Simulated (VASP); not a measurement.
Input of a VASP 6.6.1 run:

File INCAR:

```
ALGO = Normal ; EDIFF = 1E-7
ENCUT = 520 ; GGA = PS
ISIF = 2 ; ISMEAR = -1
LASPH = T ; LCHARG = F
LREAL = Auto ; LWAVE = F
NBANDS = 56 ; NELM = 100
PREC = Accurate ; SIGMA = 0.05
```

Contents of KPOINTS:

```
k-points
0
Gamma
  1 1 2
```

File POSCAR:

```
Be5Se2S3
1.0
    2.5644110000      2.5644110000      0.0000000000
   -2.5644110000      2.5644110000      0.0000000000
    0.0000000000      0.0000000000     24.1172790000
Be S Se
10 6 4
Direct
    0.0117140000      0.0014350000      0.0022210000
    0.9956440000      0.9687740000      0.1889690000
    0.9417320000      0.9976490000      0.3791140000
    0.9739260000      0.0107410000      0.5783580000
    0.9982710000      0.0013130000      0.7831660000
    0.5083380000      0.5198420000      0.0967870000
    0.4881290000      0.4695720000      0.2910500000
    0.5128720000      0.4905970000      0.4828380000
    0.5050920000      0.4958710000      0.6837680000
    0.4812320000      0.5174120000      0.8975860000
    0.4968140000      0.9881160000      0.0438970000
    0.4665170000      0.9960250000      0.2397250000
    0.5092550000      0.0140810000      0.4325690000
    0.9697880000      0.5128100000      0.1465360000
    0.9805680000      0.4995340000      0.3374360000
    0.9725710000      0.4515330000      0.5314400000
    0.4959040000      0.0300130000      0.6259950000
    0.5163880000      0.9861890000      0.8395840000
    0.0104850000      0.4919140000      0.7314120000
    0.9814870000      0.4736300000      0.9422870000
```

Potentials or basis: VASP PAW PBE potentials, release 64 (Be, S, Se).

Command:

```bash
$ cat potpaw_PBE.64/Be/POTCAR potpaw_PBE.64/S/POTCAR potpaw_PBE.64/Se/POTCAR > POTCAR
$ mpirun -np 1 vasp_std > vasp.out
```

Question: Estimate the largest force.

Answer: 1.883 eV/Å.

Question: What does it give for the band gap on the k mesh?

Answer: 1.24 eV.

Question: Estimate the pressure.

Answer: 23.0 GPa.

Forces on the atoms (eV/Å):
```
Be  -0.142 -0.536  0.051
Be  -1.144  0.660  0.882
Be   0.427  0.587  0.397
Be   1.157 -0.189 -0.038
Be   0.612  0.011  0.858
Be  -0.229 -0.630  0.007
Be  -0.568 -0.047 -0.243
Be  -0.619 -0.443 -0.214
Be  -0.383  0.539 -0.342
Be   0.485 -0.239 -0.449
S   -0.036  0.674  0.181
S    0.574  0.008 -0.378
S   -0.064 -0.917 -0.199
S    1.299 -0.310 -0.274
S    0.198 -0.078 -0.003
S   -0.467  1.781 -0.397
Se   0.114 -1.171 -0.124
Se  -0.739 -0.060 -0.238
Se  -0.305 -0.040 -0.046
Se  -0.169  0.398  0.569
```

Caveat: the k points lie up to 1.73 Å⁻¹ apart, too coarse for converged energies, forces and pressures; the PAW data sets were made with another functional, which shifts forces and pressure a little.

Run time: the PBEsol single point behind this (20 atoms in its input) needed 2.9 min of wall time on one MPI rank of Intel Xeon 8259CL. The host was shared, so the time is rough.
